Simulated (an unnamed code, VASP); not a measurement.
LuGaAs2 in VASP and in the unnamed code

```
Ga Lu As
1.0
     1.95026    1.12598    6.42274
    -1.95026    1.12598    6.42274
     0.00000   -2.25196    6.42274
Ga Lu As
1 1 2
Direct
  0.00000 0.00000 0.00000
  0.50000 0.50000 0.50000
  0.25657 0.25657 0.25657
  0.74343 0.74343 0.74343
```

Alike in both runs: task single point; functional r2SCAN; k mesh 8 × 8 × 8; occupations fermi-dirac, width 0.02 eV; no spin polarisation.

|  | VASP | unnamed code |
| --- | --- | --- |
| version | VASP 6.6.1 | unnamed code |
| potentials or method | VASP PAW PBE potentials, release 64 (Ga_d, Lu, As_d) | plane waves, PAW |
| plane-wave cutoff (eV) | 560 | 500 |
| valence electrons in the cell | 68 | 68 |

|  | VASP | unnamed code | unnamed code less VASP |
| --- | --- | --- | --- |
| pressure (GPa) | 0.2 | 0.0 | -0.18 |
| rms of the force components (eV/Å) | 0.012 | 0.001 | -0.0114 |

VASP's potentials were made for PBE, not for r2SCAN. Atom by atom the forces differ by 0.011 eV/Å (rms over components). With one functional, cell and mesh, what is left measures potentials, basis and numerics.

Neither program's run includes spin-orbit coupling.

Cost of the runs:

|  | VASP | unnamed code |
| --- | --- | --- |
| wall time | not given | 40 s |
| run on | 1 core | 2 threads |
| processor | Intel Xeon Platinum 8259CL (Skylake/Cascade Lake) | Arm Neoverse N1 |
| launch command | `mpirun -np 1 vasp_std > vasp.out` | `dft run input.yaml --threads 2 --pin off --max-ram 2211MiB --backend cpu --events-out ev --progress --plain --runs-dir out` |

Each run was timed once on a shared host, so it is rough. A time includes anything else that the run computed. The unnamed code was a development build.
